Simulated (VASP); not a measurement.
# ZnSe in VASP: single point with PBE+D3(BJ)

Aim: the single point of ZnSe with PBE+D3(BJ).

All numbers are computed with VASP 6.6.1; they aren't measurements. Logs are shortened: lines on timing, memory, paths and dates and some standing lists are left out, and cuts for length are marked.

### 1 The cell of the first run

The cell holds a slab with vacuum, 16 atoms: a = 7.997 Å, b = 7.997 Å, c = 24.702 Å, α = 90.00°, β = 90.00°, γ = 120.00°.

### 2 Single point, PBE+D3(BJ)

File INCAR:

```
  PREC = Accurate
  ENCUT = 400
  EDIFF = 1E-6
  ISMEAR = 0
  SIGMA = 0.05
  LREAL = F
  LASPH = T
  NELM = 120
  ALGO = Normal
  ISIF = 2
  LWAVE = F
  LCHARG = F
  LDIPOL = T
  IDIPOL = 3
  DIPOL = 0.5 0.5 0.395
  GGA = PE
  IVDW = 12
  NBANDS = 86
  GGA_COMPAT = F
  NELMDL = -8
```

File KPOINTS:

```
Automatic mesh
0
Gamma
  2 2 1
```

File POSCAR:

```
ZnSe
1.0
    7.9972835124      0.0000000000      0.0000000000
   -3.9986417562      6.9258506830      0.0000000000
    0.0000000000      0.0000000000     24.7018966529
Se Zn
8 8
Direct
    0.5000000000      0.0000000000      0.3238617712
    0.5000000000      0.5000000000      0.3238617712
    0.0000000000      0.0000000000      0.3238617712
    0.0000000000      0.5000000000      0.3238617712
    0.7445186691      0.9893193287      0.4651299333
    0.7458988000      0.4918676095      0.4604431694
    0.2440860399      0.9885397399      0.4649531922
    0.2460014635      0.4916221641      0.4642756072
    0.1666666667      0.8333333333      0.3569045508
    0.1666666667      0.3333333333      0.3569045508
    0.6666666667      0.8333333333      0.3569045508
    0.6666666667      0.3333333333      0.3569045508
    0.4145452542      0.8289113578      0.4331439441
    0.4101840026      0.3244059402      0.4345969232
    0.9158868439      0.8325264493      0.4322602247
    0.9145300575      0.3248273997      0.4345330362
```

Potentials or basis: VASP PAW PBE potentials, release 64 (Se, Zn).

Run with:

```sh
cat potpaw_PBE.64/Se/POTCAR potpaw_PBE.64/Zn/POTCAR > POTCAR
mpirun -np 1 vasp_std > vasp.out
```

OUTCAR:

```text
PREC = Accurate
   ENCUT = 400
   EDIFF = 1E-6
   ISMEAR = 0
   LREAL = F
   LASPH = T
   NELM = 120
   ISIF = 2
   GGA = PE
   IVDW = 12
   NELMDL = -8
 IVDW          = 12

 ion  position               nearest neighbor table
   1  0.500  0.000  0.324-  12 2.45   9 2.45  11 2.45
   2  0.500  0.500  0.324-  11 2.45  10 2.45  12 2.45
   3  0.000  0.000  0.324-  10 2.45  11 2.45   9 2.45  15 2.92
   4  0.000  0.500  0.324-   9 2.45  12 2.45  10 2.45
   5  0.745  0.989  0.465-  15 2.41  13 2.42  16 2.44  11 2.88
   6  0.746  0.492  0.460-  14 2.41  16 2.41  15 2.46  12 2.78
   7  0.244  0.989  0.465-  15 2.41  13 2.42  14 2.44   9 2.88
   8  0.246  0.492  0.464-  14 2.41  16 2.41  13 2.46  10 2.87
   9  0.167  0.833  0.357-   4 2.45   1 2.45   3 2.45  15 2.73  13 2.75   7 2.88
  10  0.167  0.333  0.357-   3 2.45   2 2.45   4 2.45  16 2.76  14 2.76   8 2.87
  11  0.667  0.833  0.357-   2 2.45   3 2.45   1 2.45  15 2.73  13 2.75   5 2.88
  12  0.667  0.333  0.357-   1 2.45   4 2.45   2 2.45  16 2.78   6 2.78  14 2.78
  13  0.415  0.829  0.433-   7 2.42   5 2.42   8 2.46  11 2.75   9 2.75
  14  0.410  0.324  0.435-   8 2.41   6 2.41   7 2.44  10 2.76  12 2.78
  15  0.916  0.833  0.432-   7 2.41   5 2.41   6 2.46  11 2.73   9 2.73   3 2.92
  16  0.915  0.325  0.435-   8 2.41   6 2.41   5 2.44  10 2.76  12 2.78

  LATTYP: Found a hexagonal cell.
 ALAT       =     7.9972835124
 C/A-ratio  =     3.0887859127

  Lattice vectors:

 A1 = (   7.9972835124,   0.0000000000,   0.0000000000)
 A2 = (  -3.9986417562,   6.9258506830,   0.0000000000)
 A3 = (   0.0000000000,   0.0000000000,  24.7018966529)

Analysis of symmetry for initial positions (statically):
=====================================================================
 Subroutine PRICEL returns:
 Original cell was already a primitive cell.

 Routine SETGRP: Setting up the symmetry group for a
 hexagonal supercell.

 Subroutine GETGRP returns: Found  1 space group operations
 (whereof  1 operations were pure point group operations)
 out of a pool of 24 trial point group operations.

The static configuration has the point symmetry C_1 .

Analysis of symmetry for dynamics (positions and initial velocities):
=====================================================================
 Subroutine PRICEL returns:
 Original cell was already a primitive cell.

 Routine SETGRP: Setting up the symmetry group for a
 hexagonal supercell.

 Subroutine GETGRP returns: Found  1 space group operations
 (whereof  1 operations were pure point group operations)
 out of a pool of 24 trial point group operations.

The dynamic configuration has the point symmetry C_1 .

 Subroutine INISYM returns: Found  1 space group operations
 (whereof  1 operations are pure point group operations),
 and found     1 'primitive' translations

----------------------------------------------------------------------------------------

                                     Primitive cell

  volume of cell :    1368.1884

  direct lattice vectors                    reciprocal lattice vectors
     7.997283512  0.000000000  0.000000000     0.125042460  0.072193298  0.000000000
    -3.998641756  6.925850683  0.000000000     0.000000000  0.144386595  0.000000000
     0.000000000  0.000000000 24.701896653     0.000000000  0.000000000  0.040482721

  length of vectors
     7.997283512  7.997283512 24.701896653     0.144386595  0.144386595  0.040482721

  position of ions in fractional coordinates (direct lattice)
     0.500000000  0.000000000  0.323861771
     0.500000000  0.500000000  0.323861771
     0.000000000  0.000000000  0.323861771
     1.000000000  0.500000000  0.323861771
     0.744518669  0.989319329  0.465129933
     0.745898800  0.491867609  0.460443169
[... 8 lines left out ...]
     0.915886844  0.832526449  0.432260225
     0.914530058  0.324827400  0.434533036

  ion indices of the primitive-cell ions
   primitive index   ion index
                 1           1
                 2           2
                 3           3
                 4           4
                 5           5
                 6           6
[... 8 lines left out ...]
                15          15
                16          16

----------------------------------------------------------------------------------------

 KPOINTS: Automatic mesh

Automatic generation of k-mesh.
 Grid dimensions read from file:
 generate k-points for:    2    2    1

 Generating k-lattice:

  Cartesian coordinates                     Fractional coordinates (reciprocal lattice)
     0.062521230  0.036096649  0.000000000     0.500000000 -0.000000000  0.000000000
     0.000000000  0.072193298  0.000000000     0.000000000  0.500000000  0.000000000
     0.000000000  0.000000000  0.040482721     0.000000000  0.000000000  1.000000000

  Length of vectors
     0.072193298  0.072193298  0.040482721

  Shift w.r.t. Gamma in fractional coordinates (k-lattice)
     0.000000000  0.000000000  0.000000000

 Subroutine IBZKPT returns following result:
 ===========================================

 Found      4 irreducible k-points:

 Following reciprocal coordinates:
            Coordinates               Weight
  0.000000  0.000000  0.000000      1.000000
  0.500000 -0.000000  0.000000      1.000000
  0.000000  0.500000  0.000000      1.000000
  0.500000  0.500000  0.000000      1.000000
   k-points           NKPTS =      4   k-points in BZ     NKDIM =      4   number of bands    NBANDS=     86
   number of dos      NEDOS =    301   number of ions     NIONS =     16
   total plane-waves  NPLWV = 472392
   dimension x,y,z NGX =    54 NGY =   54 NGZ =  162
   dimension x,y,z NGXF=   108 NGYF=  108 NGZF=  324
   ions per type =               8   8
   NGX,Y,Z   is equivalent  to a cutoff of  11.23, 11.23, 10.90 a.u.
   NGXF,Y,Z  is equivalent  to a cutoff of  22.45, 22.45, 21.81 a.u.
 SYSTEM =  unknown system
   PREC   = accura    normal or accurate (medium, high low for compatibility)
   ISTART =      0    job   : 0-new  1-cont  2-samecut
   ICHARG =      2    charge: 1-file 2-atom 10-const
   ISPIN  =      1    spin polarized calculation?
   LNONCOLLINEAR =      F non collinear calculations
   LSORBIT =      F    spin-orbit coupling
   LASPH  =      T    aspherical Exc in radial PAW
   ENCUT  =  400.0 eV  29.40 Ry    5.42 a.u.  13.04 13.04 40.28*2*pi/ulx,y,z
   NELM   =    120;   NELMIN=  2; NELMDL= -8     # of ELM steps
   EDIFF  = 0.1E-05   stopping-criterion for ELM
   LREAL  =      F    real-space projection
   EDIFFG = 0.1E-04   stopping-criterion for IOM
   NSW    =      0    number of steps for IOM
   IBRION =     -1    ionic relax: 0-MD 1-quasi-New 2-CG
   NFREE  =      0    steps in history (QN), initial steepest desc. (CG)
   ISIF   =      2    stress and relaxation
   ISYM   =      2    0-nonsym 1-usesym 2-fastsym
   POTIM  = 0.5000    time-step for ionic-motion
   TEBEG  =    0.0;   TEEND  =   0.0 temperature during run
   PSTRESS=    0.0 pullay stress
   NELECT =     144.0000    total number of electrons
   NUPDOWN=      -1.0000    fix difference up-down
   EMIN   =  10.00;   EMAX   =-10.00  energy-range for DOS
   EFERMI =   0.00;   METHOD = LEGACY
   ISMEAR =     0;   SIGMA  =   0.05  broadening in eV -4-tet -1-fermi 0-gaus
   EFERMI_NEDOS =   21; number of points for ismear=-14 and -15
   IALGO  =     38    algorithm
   IMIX   =      4    mixing-type and parameters
     AMIX     =   0.40;   BMIX     =  1.00
     AMIX_MAG =   1.60;   BMIX_MAG =  1.00
  volume/ion in A,a.u.               =      85.51       577.06
  Fermi-wavevector in a.u.,A,eV,Ry     =   0.772942  1.460649  8.128660  0.597440
  Thomas-Fermi vector in A             =   1.874681
   LORBIT       =      0    0 simple, 1 ext, 2 COOP (PROOUT), +10 PAW based schemes
   GGA     = PE    functional components
   LHFCALC =     F    Hartree Fock is set to
   AEXX    =    0.0000 exact exchange contribution
   IVDW    =    12    specifies the selected vdW correction
   LEPSILON=     F    determine dielectric tensor
   LRPA    =     F    only Hartree local field effects (RPA)
 non-spin polarized calculation
 Gauss-broadening in eV      SIGMA  =   0.05
  energy-cutoff  :      400.00
  volume of cell :     1368.19
 maximum number of plane-waves:     24812
 NGX is ok and might be reduce to    54

 number of electron     143.9999870 magnetization

 dipolmoment           0.000000      0.000000     -0.075942 electrons x Angstroem

 Free energy of the ion-electron system (eV)
  ---------------------------------------------------
  ext. energy  EPLUGINS =         0.00000000
  ---------------------------------------------------
  free energy    TOTEN  =       -44.42058765 eV

  energy without entropy =      -44.42058765  energy(sigma->0) =      -44.42058765

 E-fermi :  -3.5669     XC(G=0):  -2.9023

 val. band max:       -3.8531579090   @ k =   0.0000   0.0000   0.0000
 cond. band min:      -2.1899386297   @ k =   0.0000   0.0000   0.0000
 fundamental gap:      1.6632192793
 Fermi energy:        -3.5668794479

 k-point     1 :       0.0000    0.0000    0.0000
  band No.  band energies     occupation
      1     -16.8734      2.00000
      2     -16.2655      2.00000
      3     -16.1868      2.00000
      4     -16.1227      2.00000
      5     -16.1153      2.00000
      6     -15.8590      2.00000
[... 76 lines left out ...]
     83       0.9208      0.00000
     84       1.1161      0.00000

 k-point     2 :       0.5000   -0.0000    0.0000
  band No.  band energies     occupation
      1     -16.5423      2.00000
      2     -16.5305      2.00000
      3     -16.1698      2.00000
      4     -16.1622      2.00000
      5     -16.0532      2.00000
      6     -16.0322      2.00000
[... 76 lines left out ...]
     83       1.5285      0.00000
     84       1.5940      0.00000

 k-point     3 :       0.0000    0.5000    0.0000
  band No.  band energies     occupation
      1     -16.5630      2.00000
      2     -16.5477      2.00000
      3     -16.1358      2.00000
      4     -16.1344      2.00000
      5     -16.0684      2.00000
      6     -15.9726      2.00000
[... 76 lines left out ...]
     83       1.8231      0.00000
     84       1.8401      0.00000

 k-point     4 :       0.5000    0.5000    0.0000
  band No.  band energies     occupation
      1     -16.5438      2.00000
      2     -16.5289      2.00000
      3     -16.1720      2.00000
      4     -16.1601      2.00000
      5     -16.0527      2.00000
      6     -16.0328      2.00000
[... 76 lines left out ...]
     83       1.5241      0.00000
     84       1.5978      0.00000
 [bands above 84 left out]

------------------------ aborting loop because EDIFF is reached ----------------------------------------

 vacuum level on the upper side and lower side of the slab       (xc-potential included)        -0.239        -0.008

 Edisp (eV)   -3.84361

 E8    (eV) :    -1.7014

  FORCE on cell =-STRESS in cart. coord.  units (eV):
  Direction    XX          YY          ZZ          XY          YZ          ZX
  --------------------------------------------------------------------------------------
  -------------------------------------------------------------------------------------
  Total       6.26400    -6.71469    -1.02274    -0.00178     0.55500     0.00499
  in kB       7.33528    -7.86304    -1.19765    -0.00208     0.64991     0.00584
  external pressure =       -0.58 kB  Pullay stress =        0.00 kB

 VOLUME and BASIS-vectors are now :
 -----------------------------------------------------------------------------
  energy-cutoff  :      400.00
  volume of cell :     1368.19
      direct lattice vectors                 reciprocal lattice vectors
     7.997283512  0.000000000  0.000000000     0.125042460  0.072193298  0.000000000
    -3.998641756  6.925850683  0.000000000     0.000000000  0.144386595  0.000000000
     0.000000000  0.000000000 24.701896653     0.000000000  0.000000000  0.040482721

 POSITION                                       TOTAL-FORCE (eV/Angst)
 -----------------------------------------------------------------------------------
      3.99864      0.00000      8.00000         0.002547     -0.153702      0.288833
      1.99932      3.46293      8.00000        -0.061470     -0.147943      0.186947
      0.00000      0.00000      8.00000        -0.003064     -0.155158      0.288199
     -1.99932      3.46293      8.00000         0.061654     -0.148180      0.189375
      1.99819      6.85188     11.48959        -0.004182      0.010042      0.010464
      3.99836      3.40660     11.37382        -0.000892     -0.006242      0.143589
[... 8 lines left out ...]
      3.99563      5.76595     10.67765        -0.002753     -0.033882     -0.029473
      6.01489      2.24971     10.73379        -0.025737      0.010239     -0.020301
 -----------------------------------------------------------------------------------
    total drift:                               -0.000523     -0.001646      0.009325

  FREE ENERGIE OF THE ION-ELECTRON SYSTEM (eV)
  ---------------------------------------------------
  free  energy   TOTEN  =       -48.2641952020 eV

  energy  without entropy=      -48.2641952020  energy(sigma->0) =      -48.26419520

 vacuum level on the upper side and lower side of the slab         1.714         1.955
```

Run time: 18 min. Hardware: 1 thread of Oxide Virtual Turin-like, shared host; peak memory 0.95 GiB.

Results:

| Property | Result |
| --- | --- |
| Free energy | -48.2642 eV |
| Largest force | 0.350 eV/Å |
| Band gap on the k mesh | 1.66 eV |
| Dispersion energy per atom | -0.240 eV |

Forces on the atoms (eV/Å):
```
Se   0.003 -0.154  0.289
Se  -0.061 -0.148  0.187
Se  -0.003 -0.155  0.288
Se   0.062 -0.148  0.189
Se  -0.004  0.010  0.010
Se  -0.001 -0.006  0.144
Se   0.010  0.025  0.019
Se  -0.006  0.011  0.012
Zn   0.032  0.090 -0.281
Zn   0.003  0.220 -0.273
Zn  -0.035  0.090 -0.288
Zn  -0.002  0.192 -0.204
Zn   0.003 -0.007 -0.021
Zn   0.028  0.005 -0.021
Zn  -0.003 -0.034 -0.029
Zn  -0.026  0.010 -0.020
```

Caveat: the k points lie up to 0.45 Å⁻¹ apart.
